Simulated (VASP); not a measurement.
# Cr in VASP: single point with PBE

Aim: the single point of Cr with PBE.

All numbers are computed with VASP 6.6.1; they aren't measurements. Logs are shortened: lines on timing, memory, paths and dates and some standing lists are left out, and cuts for length are marked.

### Step 1. The cell of the first run

The cell holds a slab with vacuum, 4 atoms: a = 2.848 Å, b = 2.848 Å, c = 19.272 Å, α = 90.00°, β = 90.00°, γ = 90.00°.

### Step 2. Single point, PBE

Contents of INCAR:

```
SYSTEM = Cr
  PREC = Accurate
  ENCUT = 520
  EDIFF = 1E-6
  ISMEAR = 0
  SIGMA = 0.1
  LREAL = .False.
  LASPH = .True.
  NELM = 80
  ALGO = Fast
  ISIF = 2
  LWAVE = .False.
  LCHARG = .True.
  LDIPOL = .True.
  IDIPOL = 3
  DIPOL = 0.5 0.5 0.500
  GGA = PE
  LELF = .True.
  LVHAR = .True.
  LVACPOTAV = .True.
  NBANDS = 32
```

Contents of KPOINTS:

```
regular mesh
0
Gamma
  12 12 1
  0 0 0
```

Contents of POSCAR:

```
Cr
1.0
    2.8478300082      0.0000000000      0.0000000000
    0.0000000000      2.8478300082      0.0000000000
    0.0000000000      0.0000000000     19.2717450123
Cr
4
Direct
    0.5000000000      0.5000000000      0.3891707780
    0.0000000000      0.0000000000      0.4630569260
    0.5000000000      0.5000000000      0.5369430740
    0.0000000000      0.0000000000      0.6108292220
```

Potentials or basis: VASP PAW PBE potentials, release 64 (Cr_pv).

The run is started by

```bash
$ cat potpaw_PBE.64/Cr_pv/POTCAR > POTCAR
$ mpirun -np 1 vasp_std > vasp.out
```

OUTCAR:

```text
SYSTEM = Cr
   PREC = Accurate
   ENCUT = 520
   EDIFF = 1E-6
   ISMEAR = 0
   LREAL = .False.
   LASPH = .True.
   NELM = 80
   ISIF = 2
   GGA = PE

 ion  position               nearest neighbor table
   1  0.500  0.500  0.389-   2 2.47   2 2.47   2 2.47   2 2.47   3 2.85
   2  0.000  0.000  0.463-   1 2.47   3 2.47   1 2.47   3 2.47   1 2.47   3 2.47   1 2.47   3 2.47
                             4 2.85
   3  0.500  0.500  0.537-   2 2.47   4 2.47   2 2.47   4 2.47   2 2.47   4 2.47   2 2.47   4 2.47
                             1 2.85
   4  0.000  0.000  0.611-   3 2.47   3 2.47   3 2.47   3 2.47   2 2.85

  LATTYP: Found a simple tetragonal cell.
 ALAT       =     2.8478300082
 C/A-ratio  =     6.7671683200

  Lattice vectors:

 A1 = (   2.8478300082,   0.0000000000,   0.0000000000)
 A2 = (   0.0000000000,   2.8478300082,   0.0000000000)
 A3 = (   0.0000000000,   0.0000000000,  19.2717450123)

Analysis of symmetry for initial positions (statically):
=====================================================================
 Subroutine PRICEL returns:
 Original cell was already a primitive cell.

 Routine SETGRP: Setting up the symmetry group for a
 simple tetragonal supercell.

 Subroutine GETGRP returns: Found 16 space group operations
 (whereof  8 operations were pure point group operations)
 out of a pool of 16 trial point group operations.

The static configuration has the point symmetry C_4v.
 The point group associated with its full space group is D_4h.

Analysis of symmetry for dynamics (positions and initial velocities):
=====================================================================
 Subroutine PRICEL returns:
 Original cell was already a primitive cell.

 Routine SETGRP: Setting up the symmetry group for a
 simple tetragonal supercell.

 Subroutine GETGRP returns: Found 16 space group operations
 (whereof  8 operations were pure point group operations)
 out of a pool of 16 trial point group operations.

The dynamic configuration has the point symmetry C_4v.
 The point group associated with its full space group is D_4h.

 Subroutine INISYM returns: Found 16 space group operations
 (whereof  8 operations are pure point group operations),
 and found     1 'primitive' translations

----------------------------------------------------------------------------------------

                                     Primitive cell

[... 98 lines left out ...]
   IBRION =     -1    ionic relax: 0-MD 1-quasi-New 2-CG
   NFREE  =      0    steps in history (QN), initial steepest desc. (CG)
   ISIF   =      2    stress and relaxation
   ISYM   =      2    0-nonsym 1-usesym 2-fastsym
   POTIM  = 0.5000    time-step for ionic-motion
   TEBEG  =    0.0;   TEEND  =   0.0 temperature during run
   PSTRESS=    0.0 pullay stress
   NELECT =      48.0000    total number of electrons
   NUPDOWN=      -1.0000    fix difference up-down
   EMIN   =  10.00;   EMAX   =-10.00  energy-range for DOS
   EFERMI =   0.00;   METHOD = LEGACY
   ISMEAR =     0;   SIGMA  =   0.10  broadening in eV -4-tet -1-fermi 0-gaus
   EFERMI_NEDOS =   21; number of points for ismear=-14 and -15
   IALGO  =     68    algorithm
   IMIX   =      4    mixing-type and parameters
     AMIX     =   0.40;   BMIX     =  1.00
     AMIX_MAG =   1.60;   BMIX_MAG =  1.00
  volume/ion in A,a.u.               =      39.07       263.69
  Fermi-wavevector in a.u.,A,eV,Ry     =   1.104516  2.087233 16.598517  1.219957
  Thomas-Fermi vector in A             =   2.240990
   LORBIT       =      0    0 simple, 1 ext, 2 COOP (PROOUT), +10 PAW based schemes
   GGA     = PE    functional components
   LHFCALC =     F    Hartree Fock is set to
   AEXX    =    0.0000 exact exchange contribution
   IVDW    =     0    specifies the selected vdW correction
   LEPSILON=     F    determine dielectric tensor
   LRPA    =     F    only Hartree local field effects (RPA)
 non-spin polarized calculation
 RMM-DIIS sequential band-by-band and
 Gauss-broadening in eV      SIGMA  =   0.10
  energy-cutoff  :      520.00
  volume of cell :      156.30
 maximum number of plane-waves:      4244
 NGX is ok and might be reduce to    24
   NGX = 11   NGY = 11   NGZ = 71

 dipolmoment           0.000000      0.000000     -0.000000 electrons x Angstroem

 number of electron      47.9999982 magnetization

 dipolmoment           0.000000      0.000000      0.000000 electrons x Angstroem

 Free energy of the ion-electron system (eV)
  ---------------------------------------------------
  ext. energy  EPLUGINS =         0.00000000
  ---------------------------------------------------
  free energy    TOTEN  =       -34.11906088 eV

  energy without entropy =      -34.07666307  energy(sigma->0) =      -34.09786198

 E-fermi :   0.5207     XC(G=0):  -5.3308

 val. band max:        0.5011249959   @ k =   0.3333   0.3333   0.0000
 cond. band min:       0.5373990368   @ k =   0.4167   0.1667   0.0000
 fundamental gap:      0.0362740409
 Fermi energy:         0.5206615072

 k-point     1 :       0.0000    0.0000    0.0000
  band No.  band energies     occupation
      1     -42.6332      2.00000
      2     -42.5795      2.00000
      3     -42.5795      2.00000
      4     -42.5236      2.00000
      5     -42.3244      2.00000
      6     -42.3244      2.00000
[... 829 lines left out ...]
     31       2.2612      0.00000
     32       2.3799      0.00000

 [... further k-points ...]

------------------------ aborting loop because EDIFF is reached ----------------------------------------

  FORCE on cell =-STRESS in cart. coord.  units (eV):
  Direction    XX          YY          ZZ          XY          YZ          ZX
  --------------------------------------------------------------------------------------
  -------------------------------------------------------------------------------------
  Total       -5.4863995     -5.4863995     -3.4372576      0.0000000      0.0000000      0.0000000
  in kB      -56.2404573    -56.2404573    -35.2349372      0.0000000      0.0000000      0.0000000
  external PRESSURE =     -49.2386173 kB  Pullay stress =       0.0000000 kB

 VOLUME and BASIS-vectors are now :
 -----------------------------------------------------------------------------
  energy-cutoff  :      520.00
  volume of cell :      156.30
      direct lattice vectors                 reciprocal lattice vectors
     2.847830008  0.000000000  0.000000000     0.351144555  0.000000000  0.000000000
     0.000000000  2.847830008  0.000000000     0.000000000  0.351144555  0.000000000
     0.000000000  0.000000000 19.271745012     0.000000000  0.000000000  0.051889437

 POSITION                                       TOTAL-FORCE (eV/Angst)
 -----------------------------------------------------------------------------------
      1.42392      1.42392      7.50000         0.000000      0.000000      1.280728
      0.00000      0.00000      8.92392         0.000000      0.000000     -1.450566
      1.42392      1.42392     10.34783         0.000000     -0.000000      1.450566
      0.00000      0.00000     11.77175         0.000000     -0.000000     -1.280728
 -----------------------------------------------------------------------------------
    total drift:                                0.000000     -0.000000      0.000000

  FREE ENERGIE OF THE ION-ELECTRON SYSTEM (eV)
  ---------------------------------------------------
  free  energy   TOTEN  =       -34.1190608818 eV

  energy  without entropy=      -34.0766630715  energy(sigma->0) =      -34.09786198

 vacuum level on the upper side and lower side of the slab         4.576         4.576
```

stdout:

```text
POSCAR found type information on POSCAR Cr
 POSCAR found :  1 types and       4 ions
 scaLAPACK will be used
 LDA part: xc-table for (Slater+PW92), standard interpolation
 POSCAR, INCAR and KPOINTS ok, starting setup
 FFT: planning ... GRIDC
 FFT: planning ... GRID_SOFT
 FFT: planning ... GRID
 WAVECAR not read
 entering main loop
 -----------------------------------------------------------------------------
|                                                                             |
|           W    W    AA    RRRRR   N    N  II  N    N   GGGG   !!!           |
|           W    W   A  A   R    R  NN   N  II  NN   N  G    G  !!!           |
|           W    W  A    A  R    R  N N  N  II  N N  N  G       !!!           |
|           W WW W  AAAAAA  RRRRR   N  N N  II  N  N N  G  GGG   !            |
|           WW  WW  A    A  R   R   N   NN  II  N   NN  G    G                |
|           W    W  A    A  R    R  N    N  II  N    N   GGGG   !!!           |
|                                                                             |
|     Did not find any points to average over, which means that no vacuum     |
|     field-free region was found. Please increase the size of  your cell     |
|     in the dimension of the dipole correction to obtain accurate            |
|     workfunction values.                                                    |
|                                                                             |
 -----------------------------------------------------------------------------
```

Wall time 6.7 min (1 thread of Intel Xeon 8259CL, shared host); peak memory 0.32 GiB.

Results:

```yaml
Free_energy: -34.1191 eV
Largest_force: 1.451 eV/Å
Band_gap_on_the_k_mesh: zero (bands 24 and 25 overlap by 1.34 eV)
```

Forces on the atoms (eV/Å):
```
Cr   0.000  0.000  1.281
Cr   0.000  0.000 -1.451
Cr   0.000  0.000  1.451
Cr   0.000  0.000 -1.281
```

Levels at points of the mesh, in eV from the Fermi level:
```tsv
k point	band 22	band 23	band 24	band 25	band 26	band 27
(0.00, 0.00, 0.00)	-0.38	-0.25	-0.22	-0.22	-0.09	0.74
(0.50, 0.00, 0.00)	-0.35	-0.27	-0.27	0.30	0.30	0.97
(0.50, 0.50, 0.00)	-1.01	1.12	1.12	1.20	1.20	1.55
```

Caveat: the run has no spin polarisation.
